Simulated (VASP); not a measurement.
# FeRu (P-6m2) in VASP: notebook, part 2 of 2

VASP 6.6.1. Earlier steps stand in the parts before.

## 4. Single point, LDA (10.09 Å³/atom)

This run uses another cell than the first one, of 10.09 Å³/atom.

INCAR

```
ALGO = Normal
EDIFF = 1E-7
ENCUT = 520
GGA = CA
ISIF = 2
ISMEAR = -1
LASPH = True
LCHARG = False
LREAL = False
LWAVE = False
NBANDS = 18
NELM = 80
PREC = Accurate
SIGMA = 0.05
```

KPOINTS

```
k-points
0
Gamma
  12 12 7
```

POSCAR

```
FeRu
1.0
    2.4736361305      0.0000000000      0.0000000000
   -1.2368180653      2.1422317288      0.0000000000
    0.0000000000      0.0000000000      3.8096924304
Fe Ru
1 1
Direct
    0.0000000000      0.0000000000      0.5000000000
    0.6666666667      0.3333333333      0.0000000000
```

Potentials or basis: VASP PAW LDA potentials, release 64 (Fe, Ru_pv).

Started as:

```sh
$ cat potpaw_LDA.64/Fe/POTCAR potpaw_LDA.64/Ru_pv/POTCAR > POTCAR
$ mpirun -np 1 vasp_std > vasp.out
```

OUTCAR:

```text
EDIFF = 1E-7
   ENCUT = 520
   GGA = CA
   ISIF = 2
   ISMEAR = -1
   LASPH = True
   LREAL = False
   NELM = 80
   PREC = Accurate

 ion  position               nearest neighbor table
   1  0.000  0.000  0.500-   2 2.38   2 2.38   2 2.38   2 2.38   2 2.38   2 2.38
   2  0.667  0.333  0.000-   1 2.38   1 2.38   1 2.38   1 2.38   1 2.38   1 2.38

  LATTYP: Found a hexagonal cell.
 ALAT       =     2.4736361305
 C/A-ratio  =     1.5401183640

  Lattice vectors:

[... 189 lines left out ...]
      4       3.5898      2.00000
      5       5.6735      2.00000
      6       9.6942      2.00000
[... 481 lines left out ...]
      5       6.7361      2.00000
      6       7.7701      2.00000
[... 10 lines left out ...]
     17      25.0909      0.00000
     18      27.1441      0.00000

 [... further k-points ...]
[... 5 lines left out ...]
  --------------------------------------------------------------------------------------
  -------------------------------------------------------------------------------------
  Total        7.7546406      7.7546406      8.1900733     -0.0000000     -0.0000000      0.0000000
  in kB      615.4320077    615.4320077    649.9892784     -0.0000000     -0.0000000      0.0000000
  external PRESSURE =     626.9510979 kB  Pullay stress =       0.0000000 kB

 VOLUME and BASIS-vectors are now :
 -----------------------------------------------------------------------------
  energy-cutoff  :      520.00
  volume of cell :       20.19
      direct lattice vectors                 reciprocal lattice vectors
     2.473636131  0.000000000  0.000000000     0.404263177  0.233401454  0.000000000
    -1.236818065  2.142231729  0.000000000     0.000000000  0.466802908  0.000000000
     0.000000000  0.000000000  3.809692430     0.000000000  0.000000000  0.262488381

 POSITION                                       TOTAL-FORCE (eV/Angst)
 -----------------------------------------------------------------------------------
      0.00000      0.00000      1.90485        -0.000000      0.000000      0.000000
      1.23682      0.71408      0.00000         0.000000     -0.000000      0.000000
 -----------------------------------------------------------------------------------
    total drift:                               -0.000000      0.000000      0.000000

  FREE ENERGIE OF THE ION-ELECTRON SYSTEM (eV)
  ---------------------------------------------------
  free  energy   TOTEN  =       -19.4368722180 eV

  energy  without entropy=      -19.4220044303  energy(sigma->0) =      -19.42943832
```

stdout:

```text
POSCAR found type information on POSCAR FeRu
 POSCAR found :  2 types and       2 ions
 scaLAPACK will be used
 LDA part: xc-table for (Slater(with rela. corr.)+CA(PZ))
 , standard interpolation
 POSCAR, INCAR and KPOINTS ok, starting setup
 FFT: planning ... GRIDC
 FFT: planning ... GRID_SOFT
 FFT: planning ... GRID
 WAVECAR not read
 entering main loop
```

It took 42 s on 1 thread of Intel Xeon 8259CL, shared host; peak memory 0.14 GiB.

Results:

| Property | Result |
| --- | --- |
| Free energy | -19.4369 eV |
| Pressure | 62.7 GPa |
| Band gap on the k mesh | zero (bands 11 and 12 overlap by 2.55 eV) |

Levels at points of the mesh, in eV from the Fermi level:
| k point | band 7 | band 8 | band 9 | band 10 | band 11 | band 12 | band 13 | band 14 | band 15 | band 16 |
| --- | --- | --- | --- | --- | --- | --- | --- | --- | --- | --- |
| (0.00, 0.00, 0.00) | -3.21 | -2.04 | -1.55 | -1.55 | -1.50 | -1.50 | 1.37 | 1.37 | 1.61 | 9.77 |
| (0.50, 0.00, 0.00) | -3.25 | -2.33 | -1.83 | -1.26 | 0.74 | 2.02 | 2.82 | 3.84 | 7.28 | 9.77 |

Caveat: the cell stands under pressure; an empty level that is flat over the whole mesh can mark a ghost state of the potentials, or a narrow d or f band; the run has no spin polarisation.

## 5. Single point, LDA (10.83 Å³/atom)

This run uses another cell than the first one, of 10.83 Å³/atom.

INCAR

```
PREC = Accurate ; ENCUT = 520
EDIFF = 1E-6 ; ISMEAR = -1
SIGMA = 0.05 ; LREAL = False
LASPH = True ; NELM = 60
ALGO = Normal ; ISIF = 2
LWAVE = False ; LCHARG = True
GGA = CA ; LELF = True
LVHAR = True ; NBANDS = 18
```

KPOINTS

```
regular mesh
0
Gamma
  12 12 7
```

POSCAR

```
FeRu
1.0
    2.5325542409      0.0000000000      0.0000000000
   -1.2662771204      2.1932563091      0.0000000000
    0.0000000000      0.0000000000      3.9004332941
Fe Ru
1 1
Direct
    0.0000000000      0.0000000000      0.5000000000
    0.6666666667      0.3333333333      0.0000000000
```

Started as:

```sh
$ cat potpaw_LDA.64/Fe/POTCAR potpaw_LDA.64/Ru_pv/POTCAR > POTCAR
$ mpirun -np 1 vasp_std > vasp.out
```

Wall time 49 s (1 thread of Intel Xeon 8259CL, shared host); peak memory 0.15 GiB.

Results (log left out):

| Item | Value |
| --- | --- |
| Free energy | -19.8296 eV |
| Pressure | 24.8 GPa |
| Band gap on the k mesh | zero (bands 11 and 12 overlap by 2.29 eV) |

Stress tensor (GPa, compression positive):
```
24.03  0.00  0.00
 0.00 24.03  0.00
 0.00  0.00 26.19
```

Levels at points of the mesh, in eV from the Fermi level:
| k point | band 9 | band 10 | band 11 | band 12 | band 13 | band 14 |
| --- | --- | --- | --- | --- | --- | --- |
| (0.00, 0.00, 0.00) | -1.39 | -1.39 | -1.35 | -1.35 | 1.23 | 1.23 |
| (0.50, 0.00, 0.00) | -1.68 | -1.16 | 0.66 | 1.81 | 2.51 | 3.46 |

Caveat: the cell stands under pressure; the run has no spin polarisation. Spin polarisation is off, so any magnetic state and its effect on volume and gap are missing.

## 6. Summary

```tsv
cell	gap on the mesh (eV)	pressure (GPa)
a = 2.347, b = 2.347, c = 3.614 Å, angles 90.0, 90.0, 120.0°, 2 atoms	none	197.6
a = 2.412, b = 2.412, c = 3.714 Å, angles 90.0, 90.0, 120.0°, 2 atoms	none	117.6
a = 2.474, b = 2.474, c = 3.810 Å, angles 90.0, 90.0, 120.0°, 2 atoms	none	62.7
a = 2.533, b = 2.533, c = 3.900 Å, angles 90.0, 90.0, 120.0°, 2 atoms	none	24.8
```

Alike in all rows: task single point; level LDA; potentials or basis VASP PAW LDA potentials, release 64 (Fe, Ru_pv); no spin polarisation; k mesh 12 × 12 × 7; cutoff (eV) 520; smearing fermi-dirac 0.05 eV.

Caveats: the cell stands under pressure; the run has no spin polarisation; an empty level that is flat over the whole mesh can mark a ghost state of the potentials, or a narrow d or f band (at least some runs).

Absolute energies hang on the potentials; compare differences alone.
